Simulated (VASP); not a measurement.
# NaHF2 (R3m) in VASP: further runs, part 2 of 2

VASP 6.6.1.

### 5 Single point, LDA (shortest bond scaled by 0.8)

The input, INCAR:

```
ALGO = Normal
EDIFF = 1E-6
ENCUT = 1130
GGA = CA
GGA_COMPAT = F
ISIF = 2
ISMEAR = -1
LASPH = T
LCHARG = T
LELF = T
LREAL = F
LVHAR = T
LWAVE = F
NBANDS = 20
NELM = 120
PREC = Accurate
SIGMA = 0.03
```

The input, KPOINTS:

```
k-points
0
Gamma
  7 7 7
```

The input, POSCAR:

```
NaHF2
1.0
    1.6972920983      0.9799320498      4.5708320076
   -1.6972920983      0.9799320498      4.5708320076
    0.0000000000     -1.9598640997      4.5708320076
Na H F
1 1 2
Direct
    0.0000000000      0.0000000000      0.0000000000
    0.5082918820      0.5082918820      0.5082918820
    0.5746269380      0.5746269380      0.5746269380
    0.4170811800      0.4170811800      0.4170811800
```

Potentials or basis: VASP PAW LDA potentials, release 64 (Na_sv, H, F).

The run is started by

```console
cat potpaw_LDA.64/Na_sv/POTCAR potpaw_LDA.64/H/POTCAR potpaw_LDA.64/F/POTCAR > POTCAR
mpirun -np 1 vasp_std > vasp.out
```

OUTCAR:

```text
EDIFF = 1E-6
   ENCUT = 1130
   GGA = CA
   ISIF = 2
   ISMEAR = -1
   LASPH = T
   LREAL = F
   NELM = 120
   PREC = Accurate

 ion  position               nearest neighbor table
   1  0.000  0.000  0.000-
   2  0.508  0.508  0.508-   3 0.91   4 1.25
   3  0.575  0.575  0.575-   2 0.91
   4  0.417  0.417  0.417-   2 1.25

  LATTYP: Found a trigonal (rhomboedric) cell.
 ALAT       =     4.9732858887
 COS(alpha) =     0.7670534280

  Lattice vectors:

 A1 = (   1.6972920983,   0.9799320498,   4.5708320076)
 A2 = (  -1.6972920983,   0.9799320498,   4.5708320076)
 A3 = (   0.0000000000,  -1.9598640997,   4.5708320076)

Analysis of symmetry for initial positions (statically):
=====================================================================
 Subroutine PRICEL returns:
 Original cell was already a primitive cell.

 Routine SETGRP: Setting up the symmetry group for a
 trigonal (rhombohedral) supercell.

 Subroutine GETGRP returns: Found  6 space group operations
 (whereof  6 operations were pure point group operations)
 out of a pool of 12 trial point group operations.

The static configuration has the point symmetry C_3v.

Analysis of symmetry for dynamics (positions and initial velocities):
=====================================================================
 Subroutine PRICEL returns:
 Original cell was already a primitive cell.

 Routine SETGRP: Setting up the symmetry group for a
 trigonal (rhombohedral) supercell.

 Subroutine GETGRP returns: Found  6 space group operations
 (whereof  6 operations were pure point group operations)
 out of a pool of 12 trial point group operations.

The dynamic configuration has the point symmetry C_3v.

 Subroutine INISYM returns: Found  6 space group operations
 (whereof  6 operations are pure point group operations),
 and found     1 'primitive' translations
[... 108 lines left out ...]
   TEBEG  =    0.0;   TEEND  =   0.0 temperature during run
   PSTRESS=    0.0 pullay stress
   NELECT =      24.0000    total number of electrons
   NUPDOWN=      -1.0000    fix difference up-down
   EMIN   =  10.00;   EMAX   =-10.00  energy-range for DOS
   EFERMI =   0.00;   METHOD = LEGACY
   ISMEAR =    -1;   SIGMA  =   0.03  broadening in eV -4-tet -1-fermi 0-gaus
   EFERMI_NEDOS =   21; number of points for ismear=-14 and -15
   IALGO  =     38    algorithm
   IMIX   =      4    mixing-type and parameters
     AMIX     =   0.40;   BMIX     =  1.00
     AMIX_MAG =   1.60;   BMIX_MAG =  1.00
  volume/ion in A,a.u.               =      11.40        76.95
  Fermi-wavevector in a.u.,A,eV,Ry     =   1.321637  2.497532 23.765632  1.746725
  Thomas-Fermi vector in A             =   2.451376
   LORBIT       =      0    0 simple, 1 ext, 2 COOP (PROOUT), +10 PAW based schemes
   GGA     = CA    functional components
   LHFCALC =     F    Hartree Fock is set to
   AEXX    =    0.0000 exact exchange contribution
   IVDW    =     0    specifies the selected vdW correction
   LEPSILON=     F    determine dielectric tensor
   LRPA    =     F    only Hartree local field effects (RPA)
 non-spin polarized calculation
  energy-cutoff  :     1130.00
  volume of cell :       45.61
 maximum number of plane-waves:      3979
   NGX = 27   NGY = 27   NGZ = 27

 number of electron      24.0000001 magnetization

 Free energy of the ion-electron system (eV)
  ---------------------------------------------------
  ext. energy  EPLUGINS =         0.00000000
  ---------------------------------------------------
  free energy    TOTEN  =       -18.23513279 eV

  energy without entropy =      -18.23513279  energy(sigma->0) =      -18.23513279

 E-fermi :  -2.6929     XC(G=0):  -8.9776

 val. band max:       -3.3205625007   @ k =   0.4286   0.4286   0.4286
 cond. band min:       2.9286567354   @ k =   0.0000   0.0000   0.0000
 fundamental gap:      6.2492192361
 Fermi energy:        -2.6928525534

 k-point     1 :       0.0000    0.0000    0.0000
  band No.  band energies     occupation
      1     -49.6113      2.00000
      2     -25.5461      2.00000
      3     -22.5788      2.00000
      4     -22.1407      2.00000
      5     -22.1407      2.00000
      6     -21.5999      2.00000
[... 541 lines left out ...]
     19      16.4354      0.00000
     20      16.8319      0.00000

 [... further k-points ...]
[... 5 lines left out ...]
  --------------------------------------------------------------------------------------
  -------------------------------------------------------------------------------------
  Total       -0.6444474     -0.6444474      7.1431182     -0.0000000     -0.0000000     -0.0000000
  in kB      -22.6359645    -22.6359645    250.8992466     -0.0000000     -0.0000000     -0.0000000
  external PRESSURE =      68.5424392 kB  Pullay stress =       0.0000000 kB

 VOLUME and BASIS-vectors are now :
 -----------------------------------------------------------------------------
  energy-cutoff  :     1130.00
  volume of cell :       45.61
      direct lattice vectors                 reciprocal lattice vectors
     1.697292098  0.979932050  4.570832008     0.294586890  0.170079820  0.072926183
    -1.697292098  0.979932050  4.570832008    -0.294586890  0.170079820  0.072926183
     0.000000000 -1.959864100  4.570832008     0.000000000 -0.340159640  0.072926183

 POSITION                                       TOTAL-FORCE (eV/Angst)
 -----------------------------------------------------------------------------------
      0.00000      0.00000      0.00000         0.000000     -0.000000      0.294112
      0.00000     -0.00000      6.96995         0.000000      0.000000     -5.991407
      0.00000     -0.00000      7.87957         0.000000     -0.000000      7.270679
      0.00000     -0.00000      5.71922         0.000000      0.000000     -1.573383
 -----------------------------------------------------------------------------------
    total drift:                               -0.000000      0.000000      0.001768

  FREE ENERGIE OF THE ION-ELECTRON SYSTEM (eV)
  ---------------------------------------------------
  free  energy   TOTEN  =       -18.2351327879 eV

  energy  without entropy=      -18.2351327878  energy(sigma->0) =      -18.23513279
```

OSZICAR:

```text
N       E                     dE             d eps       ncg     rms          rms(c)
DAV:   1     0.299547313487E+03    0.29955E+03   -0.20614E+04  1760   0.214E+03
DAV:   2    -0.411235063026E+01   -0.30366E+03   -0.29015E+03  1908   0.444E+02
DAV:   3    -0.193399796651E+02   -0.15228E+02   -0.15162E+02  2296   0.101E+02
DAV:   4    -0.197315911269E+02   -0.39161E+00   -0.39120E+00  2424   0.147E+01
DAV:   5    -0.197400906856E+02   -0.84996E-02   -0.84993E-02  2268   0.180E+00    0.723E+00
DAV:   6    -0.183115633206E+02    0.14285E+01   -0.47664E+00  1992   0.143E+01    0.234E+00
DAV:   7    -0.182618865924E+02    0.49677E-01   -0.88123E-02  2036   0.250E+00    0.145E+00
DAV:   8    -0.182347767108E+02    0.27110E-01   -0.38580E-02  2148   0.209E+00    0.171E-01
DAV:   9    -0.182349118063E+02   -0.13510E-03   -0.28973E-03  2144   0.427E-01    0.957E-02
DAV:  10    -0.182351440160E+02   -0.23221E-03   -0.55184E-04  1980   0.191E-01    0.344E-02
DAV:  11    -0.182351337114E+02    0.10305E-04   -0.99317E-05  2248   0.906E-02    0.164E-02
DAV:  12    -0.182351324630E+02    0.12484E-05   -0.15698E-05  1960   0.369E-02    0.690E-03
DAV:  13    -0.182351327879E+02   -0.32491E-06   -0.33576E-06  1952   0.172E-02
   1 F= -.18235133E+02 E0= -.18235133E+02  d E =-.532544E-10
```

stdout:

```text
POSCAR found type information on POSCAR NaH F
 POSCAR found :  3 types and       4 ions
 scaLAPACK will be used
 LDA part: xc-table for (Slater(with rela. corr.)+CA(PZ))
 , standard interpolation
 POSCAR, INCAR and KPOINTS ok, starting setup
 FFT: planning ... GRIDC
 FFT: planning ... GRID_SOFT
 FFT: planning ... GRID
 WAVECAR not read
 entering main loop
```

Run time: 5.1 min. Hardware: 1 thread of AMD EPYC 7R43 (Zen 3), shared host; peak memory 0.34 GiB.

What came out:

| Property | Result |
| --- | --- |
| Free energy | -18.2351 eV |
| Pressure | 6.9 GPa |
| Largest force | 7.271 eV/Å |
| Band gap on the k mesh | 6.25 eV (least direct gap 6.32 eV) |

Forces on the atoms (eV/Å):
```
Na   0.000  0.000  0.294
H    0.000  0.000 -5.991
F    0.000  0.000  7.271
F    0.000  0.000 -1.573
```

Caveat: the cell differs from its parent crystal (shortest bond scaled by 0.8); the stress differs along the axes, from -2 to 25 GPa; forces of over 1 eV/Å act on the atoms, so gaps and moduli don't describe the material at rest. A k mesh can miss the band edges.
